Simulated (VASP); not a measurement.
# SrHfBr6: relaxation of cell and atoms with r2SCAN+rVV10

The system is SrHfBr6.

```
Sr Hf Br
1.0
     0.00000    5.57958    5.57958
     5.57958    0.00000    5.57958
     5.57958    5.57958    0.00000
Sr Hf Br
1 1 6
Direct
  0.50000 0.50000 0.50000
  0.00000 0.00000 0.00000
  0.76828 0.23172 0.23172
  0.23172 0.76828 0.76828
  0.23172 0.76828 0.23172
  0.76828 0.23172 0.76828
  0.23172 0.23172 0.76828
  0.76828 0.76828 0.23172
```

```json
{"Program": "VASP 6.6.1", "Task": "relaxation of cell and atoms", "Functional": "r2SCAN", "Dispersion": "rVV10", "Potentials or basis": "VASP PAW PBE potentials, release 64 (Sr_sv, Hf_pv, Br)", "Cutoff": "600 eV", "k mesh": "4 × 4 × 4", "Occupations": "fermi-dirac, width 0.03 eV", "Spin": "no spin polarisation", "Dipole correction": "no", "Further INCAR settings": "ALGO = Normal; EDIFF = 1e-06; IBRION = 2; EDIFFG = -0.01; NSW = 100; ISIF = 3"}
```

| Property | Result |
| --- | --- |
| Relaxed volume | 43.93 Å³/atom |
| Relaxed cell | a = 7.921 Å, b = 7.921 Å, c = 7.921 Å, α = 60.00°, β = 60.00°, γ = 60.00° |
| Space group after relaxing (to 0.1 Å) | Fm-3m (No. 225) |
| Energy gained by relaxing | 0.4 meV/atom |
| Ionic steps | 5 |
| Pressure after relaxing | 0.0 GPa |
| Band gap on the k mesh | 3.34 eV |

Step by step:
| step | energy change (eV) | largest force (eV/Å) | pressure (GPa) | volume (Å³) |
| --- | --- | --- | --- | --- |
| 1 | 0.0000 | 0.0042 | 0.29 | 347.40 |
| 2 | -0.0024 | 0.0742 | -0.09 | 351.31 |
| 3 | -0.0026 | 0.0560 | 0.00 | 350.38 |
| 4 | -0.0033 | 0.0281 | 0.00 | 350.91 |
| 5 | -0.0035 | 0.0009 | 0.00 | 351.44 |

Final structure:
```cif
data_structure
_symmetry_space_group_name_H-M 'P 1'
_symmetry_Int_Tables_number 1
_cell_length_a 7.9211
_cell_length_b 7.9211
_cell_length_c 7.9211
_cell_angle_alpha 60.000
_cell_angle_beta 60.000
_cell_angle_gamma 60.000
_cell_volume 351.44
loop_
_atom_site_label
_atom_site_type_symbol
_atom_site_fract_x
_atom_site_fract_y
_atom_site_fract_z
_atom_site_occupancy
Sr1 Sr 0.50000 0.50000 0.50000 1
Hf1 Hf 0.00000 0.00000 0.00000 1
Br1 Br 0.76872 0.23128 0.23128 1
Br2 Br 0.23128 0.76872 0.76872 1
Br3 Br 0.23128 0.76872 0.23128 1
Br4 Br 0.76872 0.23128 0.76872 1
Br5 Br 0.23128 0.23128 0.76872 1
Br6 Br 0.76872 0.76872 0.23128 1
```

Levels at points of the mesh, in eV from the valence-band top:
| k point | band 27 | band 28 | band 29 | band 30 | band 31 | band 32 | band 33 | band 34 | band 35 | band 36 |
| --- | --- | --- | --- | --- | --- | --- | --- | --- | --- | --- |
| (0.00, 0.00, 0.00) | -0.55 | -0.55 | 0.00 | 0.00 | 0.00 | 3.34 | 3.34 | 3.34 | 5.32 | 5.32 |
| (0.50, 0.00, 0.00) | -0.58 | -0.52 | -0.29 | -0.29 | -0.20 | 3.64 | 3.76 | 3.76 | 6.04 | 6.09 |
| (0.50, 0.50, 0.00) | -0.64 | -0.64 | -0.60 | -0.60 | 0.00 | 3.35 | 3.96 | 3.96 | 4.97 | 5.32 |

Wall time 75 min on 1 thread of AMD EPYC 9755 128-Core Processor (shared host), peak memory 1.6 GiB.

Caveat: the PAW data sets were made with another functional, which shifts forces and pressure a little; spin-orbit coupling is left out, which moves the levels of the heavy elements. A k mesh can miss the band edges.
